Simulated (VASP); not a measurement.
Set up this calculation in VASP 6.6.1, as the native input.

```yaml
Task: single point
Functional: PBE
Potentials_or_basis: VASP PAW PBE potentials, release 64 (W_sv, V_sv, C)
Cutoff: 520 eV
k_mesh: 10 × 10 × 10
Occupations: fermi-dirac, width 0.05 eV
Spin: collinear spin, ferromagnetic start
Starting_moments: "[0.0, 2.0, 0.0, 0.0] μB"
Hubbard_terms: V d U = 2.0 eV, W d U = 2.0 eV
Dipole_correction: no
Further_INCAR_settings: ALGO = Normal; EDIFF = 1e-06; NBANDS = 30
```

The structure of VWC2 lies in POSCAR:

```
VWC2
1.0
    1.5170411163      0.8758640969      4.9338931930
   -1.5170411163      0.8758640969      4.9338931930
    0.0000000000     -1.7517281937      4.9338931930
W V C
1 1 2
Direct
    0.0000000000      0.0000000000      0.0000000000
    0.5000000000      0.5000000000      0.5000000000
    0.2464940000      0.2464940000      0.2464940000
    0.7535060000      0.7535060000      0.7535060000
```

The input as run:

INCAR

```
PREC = Accurate ; ENCUT = 520
EDIFF = 1E-6 ; ISMEAR = -1
SIGMA = 0.05 ; LREAL = False
LASPH = True ; NELM = 150
ALGO = Normal ; ISIF = 2
LWAVE = False ; LCHARG = False
ISPIN = 2 ; MAGMOM = 0 2 0 0
LORBIT = 11 ; LMAXMIX = 4
LDAU = True ; LDAUTYPE = 2
LDAUL = 2 2 -1 ; LDAUU = 2 2 0
LDAUJ = 0 0 0 ; LDAUPRINT = 1
GGA = PE ; NBANDS = 30
```

KPOINTS

```
Automatic mesh
0
Gamma
  10 10 10
```

Potentials or basis: VASP PAW PBE potentials, release 64 (W_sv, V_sv, C).

Command:

```bash
$ cat potpaw_PBE.64/W_sv/POTCAR potpaw_PBE.64/V_sv/POTCAR potpaw_PBE.64/C/POTCAR > POTCAR
$ mpirun -np 1 vasp_std > vasp.out
```

Results of the run:

```
Pressure                                              : 2.8 GPa
Largest force                                         : 0.086 eV/Å
Net moment                                            : 0.00 μB per cell
Valence electrons inside the program's atomic spheres : W 12.07; V 11.63; C 2.44
```

Caveat: the moments typed at the start vanished in this run; the U is typed as a test and isn't derived for this compound.

It took 19 min on 1 thread of Intel(R) Xeon(R) 6975P-C (Granite Rapids), on a shared host, peak memory 0.45 GiB.
